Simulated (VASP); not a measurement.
Set up this calculation in VASP 6.6.1, as the native input.

```
Task                   : single point
Functional             : PBE
Dispersion             : D3(BJ)
Potentials or basis    : VASP PAW PBE potentials, release 64 (Ti_sv, Te, Hf_pv, S)
Cutoff                 : 400 eV
k mesh                 : 9 × 9 × 1
Occupations            : gaussian, width 0.05 eV
Spin                   : no spin polarisation
Dipole correction      : yes
Further INCAR settings : ALGO = Normal; EDIFF = 1e-06; NBANDS = 32; NELMDL = -8
```

The structure of HfTiTe2S2 lies in POSCAR:

```
HfTiTe2S2
1.0
    3.6527202394      0.0000000000      0.0000000000
   -1.8263601197      3.1633485202      0.0000000000
    0.0000000000      0.0000000000     23.9947258094
Ti Te Hf S
1 2 1 2
Direct
    0.0000000000      0.0000000000      0.2622203782
    0.3333333333      0.6666666667      0.3368995427
    0.3333333333      0.6666666667      0.1875412137
    0.3333333333      0.6666666667      0.5492569111
    0.6666666667      1.3333333333      0.6099142756
    1.0000000000      1.0000000000      0.4885995467
```

This cell differs from its parent crystal: layers slid over each other.

The input as run:

INCAR

```
SYSTEM = HfTiTe2S2
ALGO     = Normal         ! electronic algorithm
DIPOL    = 0.5 0.5 0.406
EDIFF    = 1E-6           ! SCF threshold, eV
ENCUT    = 400            ! plane-wave cutoff, eV
GGA      = PE             ! functional
GGA_COMPAT= .False.      
IDIPOL   = 3            
ISIF     = 2              ! what is computed and relaxed
ISMEAR   = 0              ! smearing method
IVDW     = 12             ! dispersion correction
LASPH    = .True.         ! aspherical terms in the spheres
LCHARG   = .False.        ! write CHGCAR
LDIPOL   = .True.       
LREAL    = .False.        ! projectors in reciprocal space
LWAVE    = .False.        ! write WAVECAR
NBANDS   = 32             ! bands
NELM     = 120            ! most SCF steps
NELMDL   = -8           
PREC     = Accurate       ! precision mode
SIGMA    = 0.05           ! smearing width, eV
```

KPOINTS

```
k-points
0
Gamma
  9 9 1
  0 0 0
```

Potentials or basis: VASP PAW PBE potentials, release 64 (Ti_sv, Te, Hf_pv, S).

The run is started by

```sh
$ cat potpaw_PBE.64/Ti_sv/POTCAR potpaw_PBE.64/Te/POTCAR potpaw_PBE.64/Hf_pv/POTCAR potpaw_PBE.64/S/POTCAR > POTCAR
$ mpirun -np 1 vasp_std > vasp.out
```

It gave:

The largest force is 0.259 eV/Å and the band gap on the k mesh is zero (bands 23 and 24 overlap by 0.02 eV). The dispersion energy per atom is -0.334 eV.

Caveat: the cell differs from its parent crystal (layers slid over each other); spin-orbit coupling is left out, which moves the levels of the heavy elements.

It took 7.9 min on 1 thread of Intel Xeon 8259CL, with other jobs on the host, peak memory 0.34 GiB.
